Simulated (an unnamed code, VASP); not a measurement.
Pt in VASP and in the unnamed code

Contents of POSCAR:

```
Pt
1.0
    2.9162060206     -0.0000000301      0.0005516544
   -1.4581030364      2.5255085416      0.0000000000
    1.4585104135      0.8420713799      2.1597014109
Pt
1
Direct
    0.0000000000      0.0000000000      0.0000000000
```

File INCAR.step1:

```
ALGO     = Normal         # electronic algorithm
EDIFF    = 1E-4           # SCF threshold, eV
ENCUT    = 520            # plane-wave cutoff, eV
GGA      = PE             # functional
ISMEAR   = 0              # smearing method
LASPH    = True           # aspherical terms in the spheres
LCHARG   = False          # write CHGCAR
LREAL    = False          # projectors in reciprocal space
LWAVE    = True           # write WAVECAR
NBANDS   = 11             # bands
NELM     = 100            # most SCF steps
PREC     = Accurate       # precision mode
SIGMA    = 0.1            # smearing width, eV
```

INCAR.step2

```
ALGO     = Normal         # electronic algorithm
EDIFF    = 1E-7           # SCF threshold, eV
ENCUT    = 520            # plane-wave cutoff, eV
ISIF     = 2              # what is computed and relaxed
ISMEAR   = 0              # smearing method
ISTART   = 1            
LASPH    = True           # aspherical terms in the spheres
LCHARG   = False          # write CHGCAR
LMIXTAU  = True         
LREAL    = False          # projectors in reciprocal space
LWAVE    = False          # write WAVECAR
METAGGA  = R2SCAN         # meta-GGA
NBANDS   = 11             # bands
NELM     = 100            # most SCF steps
PREC     = Accurate       # precision mode
SIGMA    = 0.1            # smearing width, eV
```

KPOINTS

```
k-points
0
Gamma
  12 12 16
```

Input for the unnamed code:

```yaml
crystal:
  lattice:
    - [2.9162060206, -3.01e-08, 0.0005516544]
    - [-1.4581030364, 2.5255085416, 0.0]
    - [1.4585104135, 0.8420713799, 2.1597014109]
  atoms:
    - { symbol: Pt, position: [0.0, 0.0, 0.0] }
basis:
  ecutwfc: 500
kpoints:
  mp_grid: { grid: [12, 12, 16] }
hamiltonian:
  xc: r2scan
scf:
  occupations: { method: gaussian, width: 0.1 }
output:
  forces: true
  stress: true
  eigenvalues: true
```

Change from the starting cell: band edges of the strained film's bulk.

Alike in both runs: task single point; functional r2SCAN; k mesh 12 × 12 × 16; occupations gaussian, width 0.1 eV; no spin polarisation.

|  | VASP | unnamed code |
| --- | --- | --- |
| version | VASP 6.6.1 | unnamed code |
| potentials or method | VASP PAW PBE potentials, release 64 (Pt) | scalar-relativistic, plane waves, PAW |
| plane-wave cutoff (eV) | 520 | 500 |
| valence electrons in the cell | 10 | 18 |

VASP gave:

* gap on the k mesh at the Fermi level (eV): none
* pressure (GPa): -6.7
* traceless stress, the component that is largest in VASP (GPa): 7.39

Question: What did the unnamed code give for the same quantities?

Answer: gap on the k mesh at the Fermi level (eV): none; pressure (GPa): -7.2; traceless stress, the component that is largest in VASP (GPa): 7.20.

VASP's potentials were made for PBE, not for r2SCAN. A gap of «none» marks a metal or a gap that the smearing closes. VASP's potentials hold 10 valence electrons a cell and the unnamed code's 18, so a difference there can come from the potentials and not from the codes.

Neither program's run includes spin-orbit coupling.

How long it took:

- unnamed code: 8.7 s of wall time on 2 threads of an Arm Neoverse V1, started by `dft run input.yaml --threads 2 --pin off --max-ram 5120MiB --backend cpu --events-out ev --progress --plain --runs-dir out`.

Each time is that of a single run on a shared host, so it is rough. A run may also have computed things that aren't shown. The unnamed code was a development build.
